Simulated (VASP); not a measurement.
Ca2MgN, 4 atoms in the cell. Symmetry: Cm, No. 8, monoclinic system. Conventional cell: a = 6.211 Å, b = 3.597 Å, c = 8.231 Å, α = 90.00°, β = 90.08°, γ = 90.00°. Ca (site symmetry m) has 3 N at 2.29 Å and 3 Mg at 3.07 Å within 3.1 Å. Within 4.0 Å of Ca (site symmetry m) lie 3 Mg at 3.07 Å and 1 N at 3.57 Å and 6 Ca at 3.59 to 3.60 Å. Within 3.2 Å of Mg (site symmetry m) lie 3 N at 2.44 to 2.45 Å and 6 Ca at 3.07 Å. N (site symmetry m) has 3 Ca at 2.29 Å and 3 Mg at 2.44 to 2.45 Å within 3.0 Å. 

```yaml
Program: VASP 6.6.1
Task: single point
Functional: BLYP
Potentials_or_basis: VASP PAW PBE potentials, release 64 (Ca_sv, Mg, N)
Cutoff: 600 eV
k_mesh: 6 × 6 × 2
Occupations: gaussian, width 0.1 eV
Spin: no spin polarisation
Dipole_correction: no
Further_INCAR_settings: ALGO = Normal; EDIFF = 1e-06; NBANDS = 22
```

Potentials or basis: VASP PAW PBE potentials, release 64 (Ca_sv, Mg, N).

Launch:

```sh
$ cat potpaw_PBE.64/Ca_sv/POTCAR potpaw_PBE.64/Mg/POTCAR potpaw_PBE.64/N/POTCAR > POTCAR
$ mpirun -np 1 vasp_std > vasp.out
```

Hardware: 1 thread of Intel(R) Xeon(R) Platinum 8259CL CPU @ 2.50GHz (Skylake/Cascade Lake) (shared host).

Estimate the wall time of this run.

Run time: 92 s on 1 thread of Intel(R) Xeon(R) Platinum 8259CL CPU @ 2.50GHz (Skylake/Cascade Lake), with other jobs on the host, peak memory 0.27 GiB. Counts: scf iterations 15, k points 26.
